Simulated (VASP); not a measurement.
# Al2O3 (Cmc2_1) in VASP: further runs, part 2 of 2

VASP 6.6.1. The steps go on from the part before.

**3. Single point, LDA (strain +0.0500 x Voigt [1, 1, 0, 0, 0, 0])**

Contents of INCAR:

```
PREC     = Accurate       # precision mode
ENCUT    = 600            # plane-wave cutoff, eV
EDIFF    = 1E-6           # SCF threshold, eV
ISMEAR   = 0              # smearing method
SIGMA    = 0.05           # smearing width, eV
LREAL    = F              # projectors in reciprocal space
LASPH    = T              # aspherical terms in the spheres
NELM     = 120            # most SCF steps
ALGO     = Normal         # electronic algorithm
ISIF     = 2              # what is computed and relaxed
LWAVE    = F              # write WAVECAR
LCHARG   = F              # write CHGCAR
NBANDS   = 35             # bands
GGA_COMPAT= F
```

Contents of KPOINTS:

```
Automatic mesh
0
Gamma
  6 6 6
```

Contents of POSCAR:

```
Al2O3
1.0
    5.0580360461     -2.8706326459      0.0000000000
    5.0580360461      2.8706326459      0.0000000000
    0.0000000000      0.0000000000      4.8892922639
Al O
4 6
Direct
    0.9935659178      0.6710618245      0.9310641339
    0.3289381755      0.0064340822      0.9310641339
    0.6710618245      0.9935659178      0.4310641339
    0.0064340822      0.3289381755      0.4310641339
    0.7806750411      0.2193249589      0.4923186447
    0.8985870465      0.6593069174      0.5866465438
    0.3406930826      0.1014129535      0.5866465438
    0.6593069174      0.8985870465      0.0866465438
    0.1014129535      0.3406930826      0.0866465438
    0.2193249589      0.7806750411      0.9923186447
```

Potentials or basis: VASP PAW LDA potentials, release 64 (Al, O).

Launch:

```bash
> cat potpaw_LDA.64/Al/POTCAR potpaw_LDA.64/O/POTCAR > POTCAR
> mpirun -np 1 vasp_std > vasp.out
```

OUTCAR:

```text
PREC = Accurate
   ENCUT = 600
   EDIFF = 1E-6
   ISMEAR = 0
   LREAL = F
   LASPH = T
   NELM = 120
   ISIF = 2

 ion  position               nearest neighbor table
   1  0.994  0.671  0.931-  10 1.75   6 1.78   9 1.85   8 1.86   3 3.07   3 3.07   4 3.13   4 3.13
                             2 3.32   2 3.32
   2  0.329  0.006  0.931-  10 1.75   7 1.78   8 1.85   9 1.86   4 3.07   4 3.07   3 3.13   3 3.13
                             1 3.32   1 3.32
   3  0.671  0.994  0.431-   5 1.75   8 1.78   7 1.85   6 1.86   1 3.07   1 3.07   2 3.13   2 3.13
                             4 3.32   4 3.32
   4  0.006  0.329  0.431-   5 1.75   9 1.78   6 1.85   7 1.86   2 3.07   2 3.07   1 3.13   1 3.13
                             3 3.32   3 3.32
   5  0.781  0.219  0.492-   3 1.75   4 1.75
   6  0.899  0.659  0.587-   1 1.78   4 1.85   3 1.86
   7  0.341  0.101  0.587-   2 1.78   3 1.85   4 1.86
   8  0.659  0.899  0.087-   3 1.78   2 1.85   1 1.86
   9  0.101  0.341  0.087-   4 1.78   1 1.85   2 1.86
  10  0.219  0.781  0.992-   1 1.75   2 1.75

  LATTYP: Found a base centered orthorhombic cell.
 ALAT       =     5.7412652918
[... 214 lines left out ...]
      4     -16.1314      2.00000
      5     -14.3792      2.00000
      6     -14.3333      2.00000
[... 901 lines left out ...]
     34      11.3111      0.00000
     35      11.6683      0.00000

 [... further k-points ...]

------------------------ aborting loop because EDIFF is reached ----------------------------------------

  FORCE on cell =-STRESS in cart. coord.  units (eV):
  Direction    XX          YY          ZZ          XY          YZ          ZX
  --------------------------------------------------------------------------------------
  -------------------------------------------------------------------------------------
  Total      -18.1550749    -11.7440709     -4.2265726      0.0000000      0.0000000      0.0000000
  in kB     -204.8675120   -132.5237490    -47.6939599      0.0000000      0.0000000      0.0000000
  external PRESSURE =    -128.3617403 kB  Pullay stress =       0.0000000 kB

 VOLUME and BASIS-vectors are now :
 -----------------------------------------------------------------------------
  energy-cutoff  :      600.00
  volume of cell :      141.98
      direct lattice vectors                 reciprocal lattice vectors
     5.058036046 -2.870632646  0.000000000     0.098852597 -0.174177633  0.000000000
     5.058036046  2.870632646  0.000000000     0.098852597  0.174177633  0.000000000
     0.000000000  0.000000000  4.889292264     0.000000000  0.000000000  0.204528579

 POSITION                                       TOTAL-FORCE (eV/Angst)
 -----------------------------------------------------------------------------------
      8.41975     -0.92579      4.55224         0.806877     -0.154543      0.620486
      1.69632     -0.92579      4.55224        -0.806877     -0.154543      0.620486
      8.41975      0.92579      2.10760         0.806877      0.154543      0.620486
      1.69632      0.92579      2.10760        -0.806877      0.154543      0.620486
      5.05804     -1.61143      2.40709         0.000000     -0.690665     -0.444208
      7.87988     -0.68689      2.86829        -0.257130      0.069755     -0.398382
      2.23619     -0.68689      2.86829         0.257130      0.069755     -0.398382
      7.87988      0.68689      0.42364        -0.257130     -0.069755     -0.398382
      2.23619      0.68689      0.42364         0.257130     -0.069755     -0.398382
      5.05804      1.61143      4.85174         0.000000      0.690665     -0.444208
 -----------------------------------------------------------------------------------
    total drift:                                0.000000      0.000000     -0.002555

  FREE ENERGIE OF THE ION-ELECTRON SYSTEM (eV)
  ---------------------------------------------------
  free  energy   TOTEN  =       -80.5828245895 eV

  energy  without entropy=      -80.5828245895  energy(sigma->0) =      -80.58282459
```

It took 5.7 min on 1 thread of Oxide Virtual Turin-like, shared host; peak memory 0.34 GiB.

Results:

```
Free energy            : -80.5828 eV
Pressure               : -12.8 GPa
Largest force          : 1.030 eV/Å
Band gap on the k mesh : 3.52 eV
```

Forces in eV/Å, atoms in the order of the input:
```
Al   0.807 -0.155  0.620
Al  -0.807 -0.155  0.620
Al   0.807  0.155  0.620
Al  -0.807  0.155  0.620
O    0.000 -0.691 -0.444
O   -0.257  0.070 -0.398
O    0.257  0.070 -0.398
O   -0.257 -0.070 -0.398
O    0.257 -0.070 -0.398
O    0.000  0.691 -0.444
```

Stress tensor (GPa, compression positive):
```
-20.49   0.00   0.00
  0.00 -13.25   0.00
  0.00   0.00  -4.77
```

Caveat: the cell differs from its parent crystal (strain +0.0500 x Voigt [1, 1, 0, 0, 0, 0]); the stress differs along the axes, from -20 to -5 GPa; forces of over 1 eV/Å act on the atoms, so gaps and moduli don't describe the material at rest.

**4. Single point, LDA (strain +0.0750 x Voigt [1, 1, 0, 0, 0, 0])**

Contents of INCAR:

```
SYSTEM = Al2O3
ALGO = Normal
EDIFF = 1E-6
ENCUT = 600
GGA_COMPAT = .False.
ISIF = 2
ISMEAR = 0
LASPH = .True.
LCHARG = .False.
LREAL = .False.
LWAVE = .False.
NBANDS = 35
NELM = 120
PREC = Accurate
SIGMA = 0.05
```

Contents of KPOINTS:

```
k-points
0
Gamma
  6 6 6
  0 0 0
```

Changes to POSCAR since step 3:

```diff
@@ -2,4 +2,4 @@
 1.0
-    5.0580360461     -2.8706326459      0.0000000000
-    5.0580360461      2.8706326459      0.0000000000
+    5.1784654758     -2.9389810422      0.0000000000
+    5.1784654758      2.9389810422      0.0000000000
     0.0000000000      0.0000000000      4.8892922639
```

Launch:

```bash
> cat potpaw_LDA.64/Al/POTCAR potpaw_LDA.64/O/POTCAR > POTCAR
> mpirun -np 1 vasp_std > vasp.out
```

It took 7.5 min on 1 thread of Oxide Virtual Turin-like, shared host; peak memory 0.35 GiB.

The run converged. Its results:

| Property | Result |
| --- | --- |
| Free energy | -79.7462 eV |
| Pressure | -17.3 GPa |
| Largest force | 1.345 eV/Å |
| Band gap on the k mesh | 3.11 eV |

Forces on the atoms (eV/Å):
```
Al   1.086 -0.198  0.768
Al  -1.086 -0.198  0.768
Al   1.086  0.198  0.768
Al  -1.086  0.198  0.768
O    0.000 -0.936 -0.589
O   -0.330  0.079 -0.473
O    0.330  0.079 -0.473
O   -0.330 -0.079 -0.473
O    0.330 -0.079 -0.473
O    0.000  0.936 -0.589
```

Stress tensor (GPa, compression positive):
```
-27.60   0.00   0.00
  0.00 -17.69   0.00
  0.00   0.00  -6.63
```

Levels at points of the mesh, in eV from the valence-band top:
```
           k point  band 20  band 21  band 22  band 23  band 24  band 25  band 26  band 27  band 28  band 29
(0.00, 0.00, 0.00)    -1.55    -0.67    -0.46    -0.08     0.00     3.11     6.76     7.80     7.81     8.18
(0.50, 0.00, 0.00)    -1.77    -0.55    -0.41    -0.22    -0.20     5.15     5.71     7.53     7.84     8.10
(0.50, 0.50, 0.00)    -1.38    -0.82    -0.54    -0.11    -0.11     4.79     6.12     6.93     7.52     8.17
(0.00, 0.00, 0.50)    -1.78    -0.38    -0.38    -0.21    -0.21     5.34     5.34     7.09     7.09     7.90
(0.50, 0.00, 0.50)    -2.03    -0.52    -0.52    -0.05    -0.05     6.23     6.23     7.11     7.11     7.38
(0.50, 0.50, 0.50)    -1.69    -0.64    -0.64    -0.16    -0.16     6.28     6.28     7.06     7.06     7.48
```

Caveat: the cell differs from its parent crystal (strain +0.0750 x Voigt [1, 1, 0, 0, 0, 0]); the stress differs along the axes, from -28 to -7 GPa; forces of over 1 eV/Å act on the atoms, so gaps and moduli don't describe the material at rest.

**5. Summary**

```csv
cell,gap on the mesh (eV),pressure (GPa),largest force (eV/Å)
"a = 5.677, b = 5.677, c = 4.889 Å, angles 90.0, 90.0, 59.2°, 10 atoms",3.91,-7.0,0.57
"a = 5.816, b = 5.816, c = 4.889 Å, angles 90.0, 90.0, 59.2°, 10 atoms",3.52,-12.8,1.03
"a = 5.954, b = 5.954, c = 4.889 Å, angles 90.0, 90.0, 59.2°, 10 atoms",3.11,-17.3,1.34
```

Alike in all rows: task single point; level LDA; potentials or basis VASP PAW LDA potentials, release 64 (Al, O); no spin polarisation; k mesh 6 × 6 × 6; cutoff (eV) 600; smearing gaussian 0.05 eV.

Caveats: forces of over 1 eV/Å act on the atoms, so gaps and moduli don't describe the material at rest (at least some runs); the stress differs along the axes, from -11 to -2 GPa (at least some runs); the stress differs along the axes, from -20 to -5 GPa (at least some runs); the stress differs along the axes, from -28 to -7 GPa (at least some runs).

Absolute energies hang on the potentials; compare differences alone.
